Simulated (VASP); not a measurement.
# TePtW5 (R-3m) in VASP: a series of runs

TePtW5 is run at these levels: PBE; tasks: single point.

Program: VASP 6.6.1. These are calculated values, not measurements. Logs are shortened: lines on timing, memory, paths and dates and some standing lists are left out, and cuts for length are marked.

### Step 1. The cell of the first run

It takes space group R-3m (No. 166, trigonal). Conventional cell: a = 5.456 Å, b = 5.456 Å, c = 14.612 Å, α = 90.00°, β = 90.00°, γ = 120.00°. Te (site symmetry -3m) has 8 W at 2.64 to 2.73 Å within 3.5 Å. Within 3.8 Å of Pt (site symmetry -3m) lie 12 W at 2.90 to 3.16 Å. W (site symmetry 3m) has 1 Te at 2.64 Å and 6 W at 2.73 to 3.18 Å and 3 Pt at 3.16 Å within 3.5 Å. W (site symmetry 2/m) has 6 W at 2.73 Å and 2 Te at 2.73 Å and 2 Pt at 2.90 Å within 3.6 Å.

The cell was generated, and may not be a known phase.

### Step 2. Single point, PBE

INCAR

```
SYSTEM = TePtW5
PREC = Accurate ; ENCUT = 500
EDIFF = 1E-6 ; ISMEAR = 0
SIGMA = 0.2 ; LREAL = .False.
LASPH = .True. ; NELM = 120
ALGO = Normal ; ISIF = 2
LWAVE = .False. ; LCHARG = .False.
GGA = PE ; NBANDS = 52
GGA_COMPAT = .False.
```

KPOINTS

```
Automatic mesh
0
Gamma
  3 3 3
  0 0 0
```

POSCAR

```
TePtW5
1.0
    2.7281136575      1.5750771523      4.8705645481
   -2.7281136575      1.5750771523      4.8705645481
    0.0000000000     -3.1501543112      4.8705645460
Te Pt W
1 1 5
Direct
    0.5000000000      0.5000000000      0.5000000000
    0.0000000000      0.0000000000      0.0000000000
    0.6807622402      0.6807622402      0.6807622402
    0.3192377598      0.3192377598      0.3192377598
    0.0000000000      0.0000000000      0.5000000000
    0.5000000000      0.0000000000      0.0000000000
    0.0000000000      0.5000000000      0.0000000000
```

Potentials or basis: VASP PAW PBE potentials, release 64 (Te, Pt, W_sv).

The run is started by

```sh
cat potpaw_PBE.64/Te/POTCAR potpaw_PBE.64/Pt/POTCAR potpaw_PBE.64/W_sv/POTCAR > POTCAR
mpirun -np 1 vasp_std > vasp.out
```

OUTCAR:

```text
SYSTEM = TePtW5
   PREC = Accurate
   ENCUT = 500
   EDIFF = 1E-6
   ISMEAR = 0
   LREAL = .False.
   LASPH = .True.
   NELM = 120
   ISIF = 2
   GGA = PE

 ion  position               nearest neighbor table
   1  0.500  0.500  0.500-   3 2.64   4 2.64   6 2.73   7 2.73   6 2.73   7 2.73   5 2.73   5 2.73

   2  0.000  0.000  0.000-   5 2.90   5 2.90   7 2.90   6 2.90   7 2.90   6 2.90   4 3.16   3 3.16
                             4 3.16   3 3.16   4 3.16   3 3.16
   3  0.681  0.681  0.681-   1 2.64   5 2.73   6 2.73   7 2.73   2 3.16   2 3.16   2 3.16   4 3.18
                             4 3.18   4 3.18
   4  0.319  0.319  0.319-   1 2.64   5 2.73   6 2.73   7 2.73   2 3.16   2 3.16   2 3.16   3 3.18
                             3 3.18   3 3.18
   5  0.000  0.000  0.500-   6 2.73   7 2.73   7 2.73   6 2.73   1 2.73   1 2.73   3 2.73   4 2.73
                             2 2.90   2 2.90
   6  0.500  0.000  0.000-   1 2.73   5 2.73   1 2.73   5 2.73   7 2.73   7 2.73   3 2.73   4 2.73
                             2 2.90   2 2.90
   7  0.000  0.500  0.000-   1 2.73   5 2.73   5 2.73   1 2.73   6 2.73   6 2.73   3 2.73   4 2.73
                             2 2.90   2 2.90

  LATTYP: Found a trigonal (rhomboedric) cell.
 ALAT       =     5.8005061142
 COS(alpha) =     0.5575918312

  Lattice vectors:

 A1 = (   2.7281136575,   1.5750771523,   4.8705645481)
 A2 = (  -2.7281136575,   1.5750771523,   4.8705645481)
 A3 = (   0.0000000000,  -3.1501543112,   4.8705645460)

Analysis of symmetry for initial positions (statically):
=====================================================================
 Subroutine PRICEL returns:
 Original cell was already a primitive cell.

 Routine SETGRP: Setting up the symmetry group for a
 trigonal (rhombohedral) supercell.

 Subroutine GETGRP returns: Found 12 space group operations
 (whereof 12 operations were pure point group operations)
 out of a pool of 12 trial point group operations.

The static configuration has the point symmetry D_3d.

Analysis of symmetry for dynamics (positions and initial velocities):
=====================================================================
 Subroutine PRICEL returns:
 Original cell was already a primitive cell.

 Routine SETGRP: Setting up the symmetry group for a
 trigonal (rhombohedral) supercell.

 Subroutine GETGRP returns: Found 12 space group operations
 (whereof 12 operations were pure point group operations)
 out of a pool of 12 trial point group operations.

The dynamic configuration has the point symmetry D_3d.

 Subroutine INISYM returns: Found 12 space group operations
 (whereof 12 operations are pure point group operations),
 and found     1 'primitive' translations

----------------------------------------------------------------------------------------

                                     Primitive cell

  volume of cell :     125.5726

  direct lattice vectors                    reciprocal lattice vectors
     2.728113657  1.575077152  4.870564548     0.183276822  0.105814922  0.068438336
    -2.728113657  1.575077152  4.870564548    -0.183276822  0.105814922  0.068438336
     0.000000000 -3.150154311  4.870564546     0.000000000 -0.211629845  0.068438336

  length of vectors
     5.800506114  5.800506114  5.800506114     0.222420766  0.222420766  0.222420766

  position of ions in fractional coordinates (direct lattice)
     0.500000000  0.500000000  0.500000000
     0.000000000  0.000000000  0.000000000
     0.680762240  0.680762240  0.680762240
     0.319237760  0.319237760  0.319237760
     0.000000000  0.000000000  0.500000000
     0.500000000  0.000000000  1.000000000
     0.000000000  0.500000000  1.000000000

  ion indices of the primitive-cell ions
   primitive index   ion index
                 1           1
                 2           2
                 3           3
                 4           4
                 5           5
                 6           6
                 7           7

----------------------------------------------------------------------------------------

 KPOINTS: Automatic mesh

Automatic generation of k-mesh.
 Grid dimensions read from file:
 generate k-points for:    3    3    3

 Generating k-lattice:

  Cartesian coordinates                     Fractional coordinates (reciprocal lattice)
     0.061092274  0.035271641  0.022812779     0.333333333 -0.000000000  0.000000000
    -0.061092274  0.035271641  0.022812779    -0.000000000  0.333333333  0.000000000
     0.000000000 -0.070543282  0.022812779    -0.000000000 -0.000000000  0.333333333

  Length of vectors
     0.074140255  0.074140255  0.074140255

  Shift w.r.t. Gamma in fractional coordinates (k-lattice)
     0.000000000  0.000000000  0.000000000

 Subroutine IBZKPT returns following result:
 ===========================================

 Found      6 irreducible k-points:

 Following reciprocal coordinates:
            Coordinates               Weight
  0.000000  0.000000  0.000000      1.000000
  0.333333  0.000000  0.000000      6.000000
  0.333333  0.333333  0.000000      6.000000
 -0.333333  0.333333  0.000000      6.000000
  0.333333  0.333333  0.333333      2.000000
 -0.333333  0.333333  0.333333      6.000000
   k-points           NKPTS =      6   k-points in BZ     NKDIM =      6   number of bands    NBANDS=     52
   number of dos      NEDOS =    301   number of ions     NIONS =      7
   total plane-waves  NPLWV =  74088
   dimension x,y,z NGX =    42 NGY =   42 NGZ =   42
   dimension x,y,z NGXF=    84 NGYF=   84 NGZF=   84
   ions per type =               1   1   5
   NGX,Y,Z   is equivalent  to a cutoff of  12.04, 12.04, 12.04 a.u.
   NGXF,Y,Z  is equivalent  to a cutoff of  24.07, 24.07, 24.07 a.u.
 SYSTEM =  TePtW5
   PREC   = accura    normal or accurate (medium, high low for compatibility)
   ISTART =      0    job   : 0-new  1-cont  2-samecut
   ICHARG =      2    charge: 1-file 2-atom 10-const
   ISPIN  =      1    spin polarized calculation?
   LNONCOLLINEAR =      F non collinear calculations
   LSORBIT =      F    spin-orbit coupling
   LASPH  =      T    aspherical Exc in radial PAW
   ENCUT  =  500.0 eV  36.75 Ry    6.06 a.u.  10.58 10.58 10.58*2*pi/ulx,y,z
   NELM   =    120;   NELMIN=  2; NELMDL= -5     # of ELM steps
   EDIFF  = 0.1E-05   stopping-criterion for ELM
   LREAL  =      F    real-space projection
   EDIFFG = 0.1E-04   stopping-criterion for IOM
   NSW    =      0    number of steps for IOM
   IBRION =     -1    ionic relax: 0-MD 1-quasi-New 2-CG
   NFREE  =      0    steps in history (QN), initial steepest desc. (CG)
   ISIF   =      2    stress and relaxation
   ISYM   =      2    0-nonsym 1-usesym 2-fastsym
   POTIM  = 0.5000    time-step for ionic-motion
   TEBEG  =    0.0;   TEEND  =   0.0 temperature during run
   PSTRESS=    0.0 pullay stress
   NELECT =      86.0000    total number of electrons
   NUPDOWN=      -1.0000    fix difference up-down
   EMIN   =  10.00;   EMAX   =-10.00  energy-range for DOS
   EFERMI =   0.00;   METHOD = LEGACY
   ISMEAR =     0;   SIGMA  =   0.20  broadening in eV -4-tet -1-fermi 0-gaus
   EFERMI_NEDOS =   21; number of points for ismear=-14 and -15
   IALGO  =     38    algorithm
   IMIX   =      4    mixing-type and parameters
     AMIX     =   0.40;   BMIX     =  1.00
     AMIX_MAG =   1.60;   BMIX_MAG =  1.00
  volume/ion in A,a.u.               =      17.94       121.06
  Fermi-wavevector in a.u.,A,eV,Ry     =   1.443032  2.726936 28.331983  2.082342
  Thomas-Fermi vector in A             =   2.561486
   LORBIT       =      0    0 simple, 1 ext, 2 COOP (PROOUT), +10 PAW based schemes
   GGA     = PE    functional components
   LHFCALC =     F    Hartree Fock is set to
   AEXX    =    0.0000 exact exchange contribution
   IVDW    =     0    specifies the selected vdW correction
   LEPSILON=     F    determine dielectric tensor
   LRPA    =     F    only Hartree local field effects (RPA)
 non-spin polarized calculation
 Gauss-broadening in eV      SIGMA  =   0.20
  energy-cutoff  :      500.00
  volume of cell :      125.57
 maximum number of plane-waves:      3203
 NGX is ok and might be reduce to    42

 number of electron      86.0000005 magnetization

 Free energy of the ion-electron system (eV)
  ---------------------------------------------------
  ext. energy  EPLUGINS =         0.00000000
  ---------------------------------------------------
  free energy    TOTEN  =       -68.28185840 eV

  energy without entropy =      -68.09116090  energy(sigma->0) =      -68.18650965

 E-fermi :  10.4908     XC(G=0): -12.6958

 val. band max:       10.4738976237   @ k =  -0.3333   0.3333   0.3333
 cond. band min:      10.4909542378   @ k =  -0.3333   0.3333   0.0000
 fundamental gap:      0.0170566141
 Fermi energy:        10.4907528164

 k-point     1 :       0.0000    0.0000    0.0000
  band No.  band energies     occupation
      1     -63.7800      2.00000
      2     -63.7287      2.00000
      3     -63.7045      2.00000
      4     -63.6506      2.00000
      5     -63.6506      2.00000
      6     -28.6474      2.00000
[... 44 lines left out ...]
     51      12.3487      0.00000
     52      13.2545      0.00000

 k-point     2 :       0.3333    0.0000    0.0000
  band No.  band energies     occupation
      1     -63.7643      2.00000
      2     -63.7371      2.00000
      3     -63.6966      2.00000
      4     -63.6661      2.00000
      5     -63.6507      2.00000
      6     -28.5205      2.00000
[... 44 lines left out ...]
     51      12.5365      0.00000
     52      13.2424      0.00000

 k-point     3 :       0.3333    0.3333    0.0000
  band No.  band energies     occupation
      1     -63.7641      2.00000
      2     -63.7369      2.00000
      3     -63.6968      2.00000
      4     -63.6662      2.00000
      5     -63.6507      2.00000
      6     -28.5041      2.00000
[... 44 lines left out ...]
     51      12.5312      0.00000
     52      12.6103      0.00000

 k-point     4 :      -0.3333    0.3333    0.0000
  band No.  band energies     occupation
      1     -63.7481      2.00000
      2     -63.7481      2.00000
      3     -63.6840      2.00000
      4     -63.6840      2.00000
      5     -63.6507      2.00000
      6     -28.3442      2.00000
[... 44 lines left out ...]
     51      12.3579      0.00000
     52      12.8735      0.00000

 k-point     5 :       0.3333    0.3333    0.3333
  band No.  band energies     occupation
      1     -63.7755      2.00000
      2     -63.7374      2.00000
      3     -63.7004      2.00000
      4     -63.6506      2.00000
      5     -63.6506      2.00000
      6     -28.6388      2.00000
[... 44 lines left out ...]
     51      12.5099      0.00000
     52      12.6958      0.00000

 k-point     6 :      -0.3333    0.3333    0.3333
  band No.  band energies     occupation
      1     -63.7605      2.00000
      2     -63.7420      2.00000
      3     -63.6952      2.00000
      4     -63.6664      2.00000
      5     -63.6507      2.00000
      6     -28.5116      2.00000
[... 44 lines left out ...]
     51      12.5070      0.00000
     52      12.5295      0.00000

------------------------ aborting loop because EDIFF is reached ----------------------------------------

  FORCE on cell =-STRESS in cart. coord.  units (eV):
  Direction    XX          YY          ZZ          XY          YZ          ZX
  --------------------------------------------------------------------------------------
  -------------------------------------------------------------------------------------
  Total        0.2011306      0.2011306      0.2338173      0.0000000     -0.0000000      0.0000000
  in kB        2.5662206      2.5662206      2.9832687      0.0000000     -0.0000000      0.0000000
  external PRESSURE =       2.7052366 kB  Pullay stress =       0.0000000 kB

 VOLUME and BASIS-vectors are now :
 -----------------------------------------------------------------------------
  energy-cutoff  :      500.00
  volume of cell :      125.57
      direct lattice vectors                 reciprocal lattice vectors
     2.728113657  1.575077152  4.870564548     0.183276822  0.105814922  0.068438336
    -2.728113657  1.575077152  4.870564548    -0.183276822  0.105814922  0.068438336
     0.000000000 -3.150154311  4.870564546     0.000000000 -0.211629845  0.068438336

 POSITION                                       TOTAL-FORCE (eV/Angst)
 -----------------------------------------------------------------------------------
      0.00000     -0.00000      7.30585         0.000000     -0.000000     -0.000000
      0.00000      0.00000      0.00000         0.000000     -0.000000     -0.000000
      0.00000     -0.00000      9.94709         0.000000      0.000000     -0.013636
      0.00000     -0.00000      4.66460         0.000000     -0.000000      0.013636
      0.00000     -1.57508      2.43528        -0.000000     -0.000000     -0.000000
      1.36406      0.78754      2.43528         0.000000     -0.000000     -0.000000
     -1.36406      0.78754      2.43528         0.000000     -0.000000     -0.000000
 -----------------------------------------------------------------------------------
    total drift:                               -0.000000      0.000000     -0.000000

  FREE ENERGIE OF THE ION-ELECTRON SYSTEM (eV)
  ---------------------------------------------------
  free  energy   TOTEN  =       -68.2818583968 eV

  energy  without entropy=      -68.0911608979  energy(sigma->0) =      -68.18650965
```

It took 94 s on 1 thread of Intel Xeon (Emerald Rapids), shared host; peak memory 0.26 GiB.

Results:

```
Free energy            : -68.2819 eV
Pressure               : 0.3 GPa
Largest force          : 0.014 eV/Å
Band gap on the k mesh : zero (bands 43 and 44 overlap by 0.10 eV)
```

Forces on the atoms (eV/Å):
```
Te   0.000  0.000  0.000
Pt   0.000  0.000  0.000
W    0.000  0.000 -0.014
W    0.000  0.000  0.014
W    0.000  0.000  0.000
W    0.000  0.000  0.000
W    0.000  0.000  0.000
```

Caveat: the k points lie up to 0.47 Å⁻¹ apart; spin-orbit coupling is left out, which moves the levels of the heavy elements.

### Step 3. Single point, PBE

INCAR

```
SYSTEM = TePtW5
  PREC = Accurate
  ENCUT = 500
  EDIFF = 1E-6
  ISMEAR = 0
  SIGMA = 0.2
  LREAL = .FALSE.
  LASPH = .TRUE.
  NELM = 120
  ALGO = Normal
  ISIF = 2
  LWAVE = .FALSE.
  LCHARG = .FALSE.
  GGA = PE
  NBANDS = 52
  GGA_COMPAT = .FALSE.
```

KPOINTS

```
Automatic mesh
0
G
  3 3 3
  0 0 0
```

POSCAR

```
TePtW5
1.0
    2.7298161155      1.5760600691      4.8669517284
   -2.7298161155      1.5760600691      4.8669517284
    0.0000000000     -3.1521201383      4.8669517284
Te Pt W
1 1 5
Direct
    0.0000000000      0.0000000000      0.0000000000
    0.5000000000      0.5000000000      0.5000000000
    0.8190600956      0.8190600956      0.8190600956
    0.1809399044      0.1809399044      0.1809399044
    0.5000000000      0.5000000000      0.0000000000
    0.0000000000      0.5000000000      0.5000000000
    0.5000000000      0.0000000000      0.5000000000
```

Potentials or basis: VASP PAW PBE potentials, release 64 (Te, Pt, W_sv).

The run is started by

```sh
cat potpaw_PBE.64/Te/POTCAR potpaw_PBE.64/Pt/POTCAR potpaw_PBE.64/W_sv/POTCAR > POTCAR
mpirun -np 1 vasp_std > vasp.out
```

Run time: 70 s. Hardware: 1 thread of Intel Xeon (Emerald Rapids), shared host; peak memory 0.26 GiB.

It converged, with:

| Property | Result |
| --- | --- |
| Free energy | -68.2816 eV |
| Pressure | 0.2 GPa |
| Largest force | 0.053 eV/Å |
| Band gap on the k mesh | zero (bands 43 and 44 overlap by 0.11 eV) |

Forces on the atoms (eV/Å):
```
Te   0.000  0.000  0.000
Pt   0.000  0.000  0.000
W    0.000  0.000  0.053
W    0.000  0.000 -0.053
W    0.000  0.000  0.000
W    0.000  0.000  0.000
W    0.000  0.000  0.000
```

Stress tensor (GPa, compression positive):
```
0.09 0.00 0.00
0.00 0.09 0.00
0.00 0.00 0.52
```

Levels at points of the mesh, in eV from the Fermi level:
| k point | band 39 | band 40 | band 41 | band 42 | band 43 | band 44 | band 45 | band 46 | band 47 | band 48 |
| --- | --- | --- | --- | --- | --- | --- | --- | --- | --- | --- |
| (0.00, 0.00, 0.00) | -1.32 | -1.32 | -0.38 | -0.10 | 0.02 | 0.02 | 0.77 | 0.77 | 1.06 | 1.06 |

Caveat: the k points lie up to 0.47 Å⁻¹ apart; spin-orbit coupling is left out, which moves the levels of the heavy elements.
